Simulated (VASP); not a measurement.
# Ir (P6/mmm) in VASP: single point with LDA

Aim: the single point of Ir with LDA.

All numbers are computed with VASP 6.6.1; they aren't measurements. Logs are shortened: lines on timing, memory, paths and dates and some standing lists are left out, and cuts for length are marked.

### 1 The cell of the first run

The structure is hexagonal, space group P6/mmm (No. 191). The conventional cell has a = 2.806 Å, b = 2.806 Å, c = 4.484 Å, α = 90.00°, β = 90.00°, γ = 120.00°. Ir (site symmetry 6/mmm) has 6 Ir at 2.81 Å within 3.7 Å.

### 2 Single point, LDA

Contents of INCAR:

```
PREC = Accurate
ENCUT = 500
EDIFF = 1E-6
ISMEAR = -1
SIGMA = 0.15
LREAL = F
LASPH = T
NELM = 120
ALGO = Normal
ISIF = 2
LWAVE = F
LCHARG = F
GGA = CA
NBANDS = 10
GGA_COMPAT = F
```

Contents of KPOINTS:

```
regular mesh
0
Gamma
  9 9 5
```

Contents of POSCAR:

```
Ir
1.0
    2.8060800000      0.0000000000      0.0000000000
   -1.4030400000      2.4301360000      0.0000000000
    0.0000000000      0.0000000000      4.4839460000
Ir
1
Direct
    0.0000000000      0.0000000000      0.5000000000
```

Potentials or basis: VASP PAW LDA potentials, release 64 (Ir).

Run with:

```bash
cat potpaw_LDA.64/Ir/POTCAR > POTCAR
mpirun -np 1 vasp_std > vasp.out
```

OUTCAR:

```text
PREC = Accurate
   ENCUT = 500
   EDIFF = 1E-6
   ISMEAR = -1
   LREAL = F
   LASPH = T
   NELM = 120
   ISIF = 2
   GGA = CA

 ion  position               nearest neighbor table
   1  0.000  0.000  0.500-

  LATTYP: Found a hexagonal cell.
 ALAT       =     2.8060800000
 C/A-ratio  =     1.5979394743

  Lattice vectors:

 A1 = (   2.8060800000,   0.0000000000,   0.0000000000)
 A2 = (  -1.4030400000,   2.4301360000,   0.0000000000)
 A3 = (   0.0000000000,   0.0000000000,   4.4839460000)

Analysis of symmetry for initial positions (statically):
=====================================================================
 Subroutine PRICEL returns:
 Original cell was already a primitive cell.

 Routine SETGRP: Setting up the symmetry group for a
 hexagonal supercell.

 Subroutine GETGRP returns: Found 24 space group operations
 (whereof 24 operations were pure point group operations)
 out of a pool of 24 trial point group operations.

The static configuration has the point symmetry D_6h.

Analysis of symmetry for dynamics (positions and initial velocities):
=====================================================================
 Subroutine PRICEL returns:
 Original cell was already a primitive cell.

 Routine SETGRP: Setting up the symmetry group for a
 hexagonal supercell.

 Subroutine GETGRP returns: Found 24 space group operations
 (whereof 24 operations were pure point group operations)
 out of a pool of 24 trial point group operations.

The dynamic configuration has the point symmetry D_6h.

 Subroutine INISYM returns: Found 24 space group operations
 (whereof 24 operations are pure point group operations),
 and found     1 'primitive' translations

----------------------------------------------------------------------------------------

                                     Primitive cell

  volume of cell :      30.5767

  direct lattice vectors                    reciprocal lattice vectors
     2.806080000  0.000000000  0.000000000     0.356369027  0.205749802  0.000000000
    -1.403040000  2.430136000  0.000000000     0.000000000  0.411499603  0.000000000
     0.000000000  0.000000000  4.483946000     0.000000000  0.000000000  0.223017851

  length of vectors
     2.806080000  2.806079511  4.483946000     0.411499532  0.411499603  0.223017851

  position of ions in fractional coordinates (direct lattice)
     0.000000000  0.000000000  0.500000000

  ion indices of the primitive-cell ions
   primitive index   ion index
                 1           1

----------------------------------------------------------------------------------------

 KPOINTS: regular mesh

Automatic generation of k-mesh.
 Grid dimensions read from file:
 generate k-points for:    9    9    5

 Generating k-lattice:

  Cartesian coordinates                     Fractional coordinates (reciprocal lattice)
     0.039596559  0.022861089  0.000000000     0.111111111  0.000000000  0.000000000
     0.000000000  0.045722178  0.000000000     0.000000000  0.111111111  0.000000000
     0.000000000  0.000000000  0.044603570     0.000000000  0.000000000  0.200000000

  Length of vectors
     0.045722170  0.045722178  0.044603570

  Shift w.r.t. Gamma in fractional coordinates (k-lattice)
     0.000000000  0.000000000  0.000000000

 Subroutine IBZKPT returns following result:
 ===========================================

 Found     36 irreducible k-points:

 Following reciprocal coordinates:
            Coordinates               Weight
  0.000000  0.000000  0.000000      1.000000
  0.111111  0.000000  0.000000      6.000000
  0.222222  0.000000  0.000000      6.000000
  0.333333  0.000000  0.000000      6.000000
  0.444444  0.000000  0.000000      6.000000
  0.111111  0.111111  0.000000      6.000000
[... 16 lines left out ...]
  0.333333  0.222222  0.200000     24.000000
  0.333333  0.333333  0.200000      4.000000
 [... further k-points ...]
   k-points           NKPTS =     36   k-points in BZ     NKDIM =     36   number of bands    NBANDS=     10
   number of dos      NEDOS =    301   number of ions     NIONS =      1
   total plane-waves  NPLWV =  14400
   dimension x,y,z NGX =    20 NGY =   20 NGZ =   36
   dimension x,y,z NGXF=    40 NGYF=   40 NGZF=   72
   ions per type =               1
   NGX,Y,Z   is equivalent  to a cutoff of  11.85, 11.85, 13.35 a.u.
   NGXF,Y,Z  is equivalent  to a cutoff of  23.70, 23.70, 26.69 a.u.
 SYSTEM =  unknown system
   PREC   = accura    normal or accurate (medium, high low for compatibility)
   ISTART =      0    job   : 0-new  1-cont  2-samecut
   ICHARG =      2    charge: 1-file 2-atom 10-const
   ISPIN  =      1    spin polarized calculation?
   LNONCOLLINEAR =      F non collinear calculations
   LSORBIT =      F    spin-orbit coupling
   LASPH  =      T    aspherical Exc in radial PAW
   ENCUT  =  500.0 eV  36.75 Ry    6.06 a.u.   5.12  5.12  8.18*2*pi/ulx,y,z
   NELM   =    120;   NELMIN=  2; NELMDL= -5     # of ELM steps
   EDIFF  = 0.1E-05   stopping-criterion for ELM
   LREAL  =      F    real-space projection
   EDIFFG = 0.1E-04   stopping-criterion for IOM
   NSW    =      0    number of steps for IOM
   IBRION =     -1    ionic relax: 0-MD 1-quasi-New 2-CG
   NFREE  =      0    steps in history (QN), initial steepest desc. (CG)
   ISIF   =      2    stress and relaxation
   ISYM   =      2    0-nonsym 1-usesym 2-fastsym
   POTIM  = 0.5000    time-step for ionic-motion
   TEBEG  =    0.0;   TEEND  =   0.0 temperature during run
   PSTRESS=    0.0 pullay stress
   NELECT =       9.0000    total number of electrons
   NUPDOWN=      -1.0000    fix difference up-down
   EMIN   =  10.00;   EMAX   =-10.00  energy-range for DOS
   EFERMI =   0.00;   METHOD = LEGACY
   ISMEAR =    -1;   SIGMA  =   0.15  broadening in eV -4-tet -1-fermi 0-gaus
   EFERMI_NEDOS =   21; number of points for ismear=-14 and -15
   IALGO  =     38    algorithm
   IMIX   =      4    mixing-type and parameters
     AMIX     =   0.40;   BMIX     =  1.00
     AMIX_MAG =   1.60;   BMIX_MAG =  1.00
  volume/ion in A,a.u.               =      30.58       206.34
  Fermi-wavevector in a.u.,A,eV,Ry     =   1.088994  2.057900 16.135246  1.185907
  Thomas-Fermi vector in A             =   2.225187
   LORBIT       =      0    0 simple, 1 ext, 2 COOP (PROOUT), +10 PAW based schemes
   GGA     = CA    functional components
   LHFCALC =     F    Hartree Fock is set to
   AEXX    =    0.0000 exact exchange contribution
   IVDW    =     0    specifies the selected vdW correction
   LEPSILON=     F    determine dielectric tensor
   LRPA    =     F    only Hartree local field effects (RPA)
 non-spin polarized calculation
  energy-cutoff  :      500.00
  volume of cell :       30.58
 maximum number of plane-waves:       786
   NGX = 11   NGY = 11   NGZ = 17

 number of electron       9.0000000 magnetization

 Free energy of the ion-electron system (eV)
  ---------------------------------------------------
  ext. energy  EPLUGINS =         0.00000000
  ---------------------------------------------------
  free energy    TOTEN  =        -7.60276177 eV

  energy without entropy =       -7.38002402  energy(sigma->0) =       -7.49139290

 E-fermi :   0.8580     XC(G=0):  -9.5458

 val. band max:        0.8493063544   @ k =   0.4444   0.0000   0.0000
 cond. band min:       0.8630095693   @ k =   0.4444   0.1111   0.4000
 fundamental gap:      0.0137032149
 Fermi energy:         0.8579576741

 k-point     1 :       0.0000    0.0000    0.0000
  band No.  band energies     occupation
      1      -5.6042      2.00000
      2      -1.2177      2.00000
      3      -1.1161      2.00000
      4      -1.1160      2.00000
      5       1.4873      0.02967
      6       1.4873      0.02967
      7       4.8881      0.00000
      8       9.9340      0.00000
      9      17.6686      0.00000
     10      24.1291      0.00000

 k-point     2 :       0.1111    0.0000    0.0000
  band No.  band energies     occupation
      1      -5.1310      2.00000
      2      -1.3464      2.00000
      3      -1.0507      1.99999
      4      -0.7788      1.99996
      5       0.7795      1.25583
      6       1.4059      0.05051
      7       5.8412      0.00000
      8      10.0837      0.00000
      9      18.1586      0.00000
     10      21.1541      0.00000

 k-point     3 :       0.2222    0.0000    0.0000
  band No.  band energies     occupation
      1      -4.0177      2.00000
      2      -1.5643      2.00000
      3      -0.6019      1.99988
      4      -0.3504      1.99937
      5       0.1580      1.98137
      6       1.2056      0.17934
      7       7.6794      0.00000
      8      10.5403      0.00000
      9      15.8459      0.00000
     10      20.2152      0.00000

 k-point     4 :       0.3333    0.0000    0.0000
  band No.  band energies     occupation
      1      -3.6507      2.00000
      2      -1.2336      2.00000
      3      -0.1716      1.99791
      4      -0.0130      1.99400
      5       0.9871      0.59438
      6       1.4247      0.04470
      7       9.6106      0.00000
      8      11.2688      0.00000
      9      11.7567      0.00000
     10      17.9558      0.00000

 k-point     5 :       0.4444    0.0000    0.0000
  band No.  band energies     occupation
      1      -3.8574      2.00000
      2      -1.7019      2.00000
      3       0.3769      1.92221
      4       0.8493      1.02883
      5       2.4362      0.00005
      6       2.5173      0.00003
      7       7.9692      0.00000
      8      11.0465      0.00000
      9      12.4190      0.00000
     10      16.3897      0.00000

 k-point     6 :       0.1111    0.1111    0.0000
  band No.  band energies     occupation
      1      -4.2672      2.00000
      2      -1.7194      2.00000
      3      -0.7597      1.99996
      4      -0.0382      1.99493
      5      -0.0280      1.99457
      6       1.2179      0.16643
      7       7.1789      0.00000
      8      10.3896      0.00000
      9      17.9394      0.00000
     10      18.0569      0.00000
[... 183 lines left out ...]
 k-point    21 :       0.4444    0.1111    0.2000
  band No.  band energies     occupation
      1      -3.5024      2.00000
      2      -1.7104      2.00000
      3       0.4972      1.83445
      4       0.6205      1.65934
      5       1.1900      0.19711
      6       5.0268      0.00000
      7       7.1013      0.00000
      8      10.3674      0.00000
      9      12.6055      0.00000
     10      14.6169      0.00000

 k-point    22 :       0.2222    0.2222    0.2000
  band No.  band energies     occupation
      1      -2.2549      2.00000
      2      -1.7071      2.00000
      3      -1.2872      2.00000
      4       0.3350      1.94060
      5       0.4153      1.90061
      6       3.4468      0.00000
      7       8.8682      0.00000
      8      11.3352      0.00000
      9      13.6300      0.00000
     10      14.4735      0.00000

 k-point    23 :       0.3333    0.2222    0.2000
  band No.  band energies     occupation
      1      -2.4494      2.00000
      2      -1.3773      2.00000
      3      -0.4976      1.99976
      4      -0.1216      1.99709
      5       0.6556      1.58805
      6       5.7759      0.00000
      7       8.2975      0.00000
      8      10.7859      0.00000
      9      12.0015      0.00000
     10      13.9786      0.00000

 k-point    24 :       0.3333    0.3333    0.2000
  band No.  band energies     occupation
      1      -1.3574      2.00000
      2      -1.3574      2.00000
      3      -0.8667      1.99998
      4      -0.8667      1.99998
      5       0.6977      1.48862
      6       6.8350      0.00000
      7       9.1682      0.00000
      8       9.1682      0.00000
      9      12.1423      0.00000
     10      14.6871      0.00000

 [... further k-points ...]

------------------------ aborting loop because EDIFF is reached ----------------------------------------

  FORCE on cell =-STRESS in cart. coord.  units (eV):
  Direction    XX          YY          ZZ          XY          YZ          ZX
  --------------------------------------------------------------------------------------
  -------------------------------------------------------------------------------------
  Total       -7.2299829     -7.2299795     -0.7392405      0.0000000     -0.0000000      0.0000000
  in kB     -378.8408912   -378.8407150    -38.7351563      0.0000000     -0.0000000      0.0000000
  external PRESSURE =    -265.4722541 kB  Pullay stress =       0.0000000 kB

 VOLUME and BASIS-vectors are now :
 -----------------------------------------------------------------------------
  energy-cutoff  :      500.00
  volume of cell :       30.58
      direct lattice vectors                 reciprocal lattice vectors
     2.806080000  0.000000000  0.000000000     0.356369027  0.205749802  0.000000000
    -1.403040000  2.430136000  0.000000000     0.000000000  0.411499603  0.000000000
     0.000000000  0.000000000  4.483946000     0.000000000  0.000000000  0.223017851

 POSITION                                       TOTAL-FORCE (eV/Angst)
 -----------------------------------------------------------------------------------
      0.00000      0.00000      2.24197        -0.000000      0.000000      0.000000
 -----------------------------------------------------------------------------------
    total drift:                               -0.000000      0.000000      0.000000

  FREE ENERGIE OF THE ION-ELECTRON SYSTEM (eV)
  ---------------------------------------------------
  free  energy   TOTEN  =        -7.6027617672 eV

  energy  without entropy=       -7.3800240238  energy(sigma->0) =       -7.49139290
```

Run time: 13 s. Hardware: 1 thread of Intel Xeon 8259CL, shared host; peak memory 0.13 GiB.

What came out:

```yaml
Free_energy: -7.6028 eV
Pressure: -26.5 GPa
```

Caveat: spin-orbit coupling is left out, which moves the levels of the heavy elements.
